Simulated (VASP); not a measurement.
Runs of VASP 6.6.1 on AlNi. The structure is that of space group P4/mmm (No. 123), or close to it. The cells are those of the table. 

```tsv
task	level	cell	cutoff (eV)	gap on the mesh (eV)	pressure (GPa)	moment (μB)	relaxed volume (Å³/atom)
relaxation of cell and atoms	PBEsol	relaxed to 5 GPa from a = 2.752, b = 2.752, c = 3.099 Å, angles 90.0, 90.0, 90.4°, 2 atoms	600	none	5.0	0.00	-
relaxation of cell and atoms	PBEsol+D3(BJ)	relaxed from a = 2.752, b = 2.752, c = 3.099 Å, angles 90.0, 90.0, 90.4°, 2 atoms	600	none	0.0	0.00	(a)
single point	PBEsol	a = 2.770, b = 2.770, c = 3.120 Å, angles 90.0, 90.0, 90.4°, 2 atoms	520	none	-2.5	0.00	-
relaxation of cell and atoms	PBEsol	relaxed from a = 2.752, b = 2.752, c = 3.099 Å, angles 90.0, 90.0, 90.4°, 2 atoms	600	none	0.0	0.00	11.73
```

Alike in all rows: potentials or basis VASP PAW PBE potentials, release 64 (Ni, Al); spin collinear, ferromagnetic start; k mesh 10 × 10 × 9; smearing fermi-dirac 0.05 eV.

Task: Estimate the missing entries.

Result: (a) 11.35.

Caveats: the moments typed at the start vanished in this run; the PAW data sets were made with another functional, which shifts forces and pressure a little; the cell is relaxed towards a set pressure, so the run minimises the enthalpy, not the energy (at least some runs); the stress differs along the axes, from -7 to 1 GPa (at least some runs).

A gap of «none» marks levels without a gap at the run's occupations.

Wall-clock times with 2 atoms in the input: PBEsol single point, 57 s on one MPI rank of Intel Xeon Platinum 8488C (Sapphire Rapids); PBEsol cell relaxation (2 runs), 3.1 to 4.7 min each on one MPI rank of AMD EPYC 9R45 (Zen 5); PBEsol+D3(BJ) cell relaxation, 6.6 min on one MPI rank of Intel Xeon Platinum 8488C (Sapphire Rapids). Launch command: `mpirun -np 1 vasp_std > vasp.out`. Each time covers all that its run computed. The hosts were shared with other jobs.
